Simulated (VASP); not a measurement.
# Cr (P6_3/mmc) in VASP: single point with PBEsol

Aim: the single point of Cr with PBEsol.

Program: VASP 6.6.1. These are calculated values, not measurements. Logs are shortened: lines on timing, memory, paths and dates and some standing lists are left out, and cuts for length are marked.

## 1. The cell of the first run

The structure is hexagonal, space group P6_3/mmc (No. 194). The conventional cell has a = 2.473 Å, b = 2.473 Å, c = 12.994 Å, α = 90.00°, β = 90.00°, γ = 120.00°. Cr (site symmetry -6m2) has 12 Cr at 2.47 to 2.60 Å within 3.3 Å. Cr (site symmetry 3m) has 12 Cr at 2.47 to 2.60 Å within 3.3 Å.

This isn't the form of Cr at room conditions, which is bcc.

## 2. Single point, PBEsol

INCAR

```
SYSTEM = Cr
PREC = Accurate
ENCUT = 520
EDIFF = 1E-7
ISMEAR = 0
SIGMA = 0.1
LREAL = .False.
LASPH = .True.
NELM = 80
ALGO = Fast
ISIF = 2
LWAVE = .False.
LCHARG = .True.
GGA = PS
LELF = .True.
LVHAR = .True.
NBANDS = 45
```

KPOINTS

```
regular mesh
0
Gamma
  33 33 8
  0 0 0
```

POSCAR

```
Cr
1.0
    2.4726405465      0.0000000000      0.0000000000
   -1.2363202733      2.1413695277      0.0000000000
    0.0000000000      0.0000000000     12.9942296321
Cr
6
Direct
    0.0000000000      0.0000000000      0.0000000000
    0.3333333333      0.6666666667      0.1671406188
    0.6666666667      0.3333333333      0.3328593812
    0.0000000000      0.0000000000      0.5000000000
    0.6666666667      0.3333333333      0.6671406188
    0.3333333333      0.6666666667      0.8328593812
```

Potentials or basis: VASP PAW PBE potentials, release 64 (Cr_pv).

Run with:

```
> cat potpaw_PBE.64/Cr_pv/POTCAR > POTCAR
> mpirun -np 1 vasp_std > vasp.out
```

OUTCAR:

```text
SYSTEM = Cr
   PREC = Accurate
   ENCUT = 520
   EDIFF = 1E-7
   ISMEAR = 0
   LREAL = .False.
   LASPH = .True.
   NELM = 80
   ISIF = 2
   GGA = PS

 ion  position               nearest neighbor table
   1  0.000  0.000  0.000-   2 2.60   6 2.60   2 2.60   6 2.60   2 2.60   6 2.60
   2  0.333  0.667  0.167-   3 2.58   3 2.58   3 2.58   1 2.60   1 2.60   1 2.60
   3  0.667  0.333  0.333-   2 2.58   2 2.58   2 2.58   4 2.60   4 2.60   4 2.60
   4  0.000  0.000  0.500-   3 2.60   5 2.60   3 2.60   5 2.60   3 2.60   5 2.60
   5  0.667  0.333  0.667-   6 2.58   6 2.58   6 2.58   4 2.60   4 2.60   4 2.60
   6  0.333  0.667  0.833-   5 2.58   5 2.58   5 2.58   1 2.60   1 2.60   1 2.60

  LATTYP: Found a hexagonal cell.
 ALAT       =     2.4726405465
 C/A-ratio  =     5.2552036528

  Lattice vectors:

 A1 = (   2.4726405465,   0.0000000000,   0.0000000000)
 A2 = (  -1.2363202733,   2.1413695277,   0.0000000000)
 A3 = (   0.0000000000,   0.0000000000,  12.9942296321)

Analysis of symmetry for initial positions (statically):
=====================================================================
 Subroutine PRICEL returns:
 Original cell was already a primitive cell.

 Routine SETGRP: Setting up the symmetry group for a
 hexagonal supercell.

 Subroutine GETGRP returns: Found 24 space group operations
 (whereof 12 operations were pure point group operations)
 out of a pool of 24 trial point group operations.

The static configuration has the point symmetry D_3h.
 The point group associated with its full space group is D_6h.

Analysis of symmetry for dynamics (positions and initial velocities):
=====================================================================
 Subroutine PRICEL returns:
 Original cell was already a primitive cell.

 Routine SETGRP: Setting up the symmetry group for a
 hexagonal supercell.

 Subroutine GETGRP returns: Found 24 space group operations
 (whereof 12 operations were pure point group operations)
 out of a pool of 24 trial point group operations.

The dynamic configuration has the point symmetry D_3h.
 The point group associated with its full space group is D_6h.

 Subroutine INISYM returns: Found 24 space group operations
 (whereof 12 operations are pure point group operations),
 and found     1 'primitive' translations

----------------------------------------------------------------------------------------

                                     Primitive cell
[... 96 lines left out ...]
   LASPH  =      T    aspherical Exc in radial PAW
   ENCUT  =  520.0 eV  38.22 Ry    6.18 a.u.   4.60  4.60 24.16*2*pi/ulx,y,z
   NELM   =     80;   NELMIN=  2; NELMDL= -5     # of ELM steps
   EDIFF  = 0.1E-06   stopping-criterion for ELM
   LREAL  =      F    real-space projection
   EDIFFG = 0.1E-05   stopping-criterion for IOM
   NSW    =      0    number of steps for IOM
   IBRION =     -1    ionic relax: 0-MD 1-quasi-New 2-CG
   NFREE  =      0    steps in history (QN), initial steepest desc. (CG)
   ISIF   =      2    stress and relaxation
   ISYM   =      2    0-nonsym 1-usesym 2-fastsym
   POTIM  = 0.5000    time-step for ionic-motion
   TEBEG  =    0.0;   TEEND  =   0.0 temperature during run
   PSTRESS=    0.0 pullay stress
   NELECT =      72.0000    total number of electrons
   NUPDOWN=      -1.0000    fix difference up-down
   EMIN   =  10.00;   EMAX   =-10.00  energy-range for DOS
   EFERMI =   0.00;   METHOD = LEGACY
   ISMEAR =     0;   SIGMA  =   0.10  broadening in eV -4-tet -1-fermi 0-gaus
   EFERMI_NEDOS =   21; number of points for ismear=-14 and -15
   IALGO  =     68    algorithm
   IMIX   =      4    mixing-type and parameters
     AMIX     =   0.40;   BMIX     =  1.00
     AMIX_MAG =   1.60;   BMIX_MAG =  1.00
  volume/ion in A,a.u.               =      11.47        77.38
  Fermi-wavevector in a.u.,A,eV,Ry     =   1.662078  3.140871 37.586118  2.762502
  Thomas-Fermi vector in A             =   2.749030
   LORBIT       =      0    0 simple, 1 ext, 2 COOP (PROOUT), +10 PAW based schemes
   GGA     = PS    functional components
   LHFCALC =     F    Hartree Fock is set to
   AEXX    =    0.0000 exact exchange contribution
   IVDW    =     0    specifies the selected vdW correction
   LEPSILON=     F    determine dielectric tensor
   LRPA    =     F    only Hartree local field effects (RPA)
 non-spin polarized calculation
 RMM-DIIS sequential band-by-band and
 Gauss-broadening in eV      SIGMA  =   0.10
  energy-cutoff  :      520.00
  volume of cell :       68.80
 maximum number of plane-waves:      1884
   NGX =  9   NGY =  9   NGZ = 49

 number of electron      71.9999952 magnetization

 Free energy of the ion-electron system (eV)
  ---------------------------------------------------
  ext. energy  EPLUGINS =         0.00000000
  ---------------------------------------------------
  free energy    TOTEN  =       -59.05613839 eV

  energy without entropy =      -59.01056416  energy(sigma->0) =      -59.03335128

 E-fermi :  10.7317     XC(G=0): -13.8584

 val. band max:       10.7315364408   @ k =   0.3333   0.1515   0.2500
 cond. band min:      10.7327261711   @ k =   0.3030   0.0606   0.3750
 fundamental gap:      0.0011897303
 Fermi energy:        10.7317296889

 k-point     1 :       0.0000    0.0000    0.0000
  band No.  band energies     occupation
      1     -32.4182      2.00000
      2     -32.2250      2.00000
      3     -32.2187      2.00000
      4     -31.8277      2.00000
      5     -31.8080      2.00000
      6     -31.6097      2.00000
[... 1141 lines left out ...]
     44      11.8187      0.00000
     45      12.0556      0.00000

 [... further k-points ...]
[... 5 lines left out ...]
  --------------------------------------------------------------------------------------
  -------------------------------------------------------------------------------------
  Total       -0.2463671     -0.2463671     -0.1741048      0.0000000      0.0000000     -0.0000000
  in kB       -5.7370708     -5.7370708     -4.0543218      0.0000000      0.0000000     -0.0000000
  external PRESSURE =      -5.1761544 kB  Pullay stress =       0.0000000 kB

 VOLUME and BASIS-vectors are now :
 -----------------------------------------------------------------------------
  energy-cutoff  :      520.00
  volume of cell :       68.80
      direct lattice vectors                 reciprocal lattice vectors
     2.472640547  0.000000000  0.000000000     0.404425949  0.233495431  0.000000000
    -1.236320273  2.141369528  0.000000000     0.000000000  0.466990861  0.000000000
     0.000000000  0.000000000 12.994229632     0.000000000  0.000000000  0.076957236

 POSITION                                       TOTAL-FORCE (eV/Angst)
 -----------------------------------------------------------------------------------
      0.00000      0.00000      0.00000        -0.000000      0.000000      0.000000
     -0.00000      1.42758      2.17186         0.000000      0.000000     -0.000309
      1.23632      0.71379      4.32525        -0.000000     -0.000000      0.000309
      0.00000      0.00000      6.49711         0.000000     -0.000000      0.000000
      1.23632      0.71379      8.66898        -0.000000      0.000000     -0.000309
     -0.00000      1.42758     10.82237         0.000000     -0.000000      0.000309
 -----------------------------------------------------------------------------------
    total drift:                                0.000000     -0.000000      0.000000

  FREE ENERGIE OF THE ION-ELECTRON SYSTEM (eV)
  ---------------------------------------------------
  free  energy   TOTEN  =       -59.0561383930 eV

  energy  without entropy=      -59.0105641632  energy(sigma->0) =      -59.03335128
```

stdout:

```text
POSCAR found type information on POSCAR Cr
 POSCAR found :  1 types and       6 ions
 scaLAPACK will be used
 -----------------------------------------------------------------------------
|                                                                             |
|                                                                             |
|     You enforced a specific xc type in the INCAR file but a different       |
|     I HOPE YOU KNOW WHAT YOU ARE DOING!                                     |
|                                                                             |
 -----------------------------------------------------------------------------

 LDA part: xc-table for (Slater+PW92), standard interpolation
 POSCAR, INCAR and KPOINTS ok, starting setup
 FFT: planning ... GRIDC
 FFT: planning ... GRID_SOFT
 FFT: planning ... GRID
 WAVECAR not read
 entering main loop
```

It took 50 min on 1 thread of Oxide Virtual Turin-like, shared host; peak memory 1 GiB.

Results:

```
Free energy            : -59.0561 eV
Pressure               : -0.5 GPa
Band gap on the k mesh : zero (bands 36 and 37 overlap by 0.94 eV)
```

Caveat: the PAW data sets were made with another functional, which shifts forces and pressure a little; the run has no spin polarisation. Spin polarisation is off, so any magnetic state and its effect on volume and gap are missing.
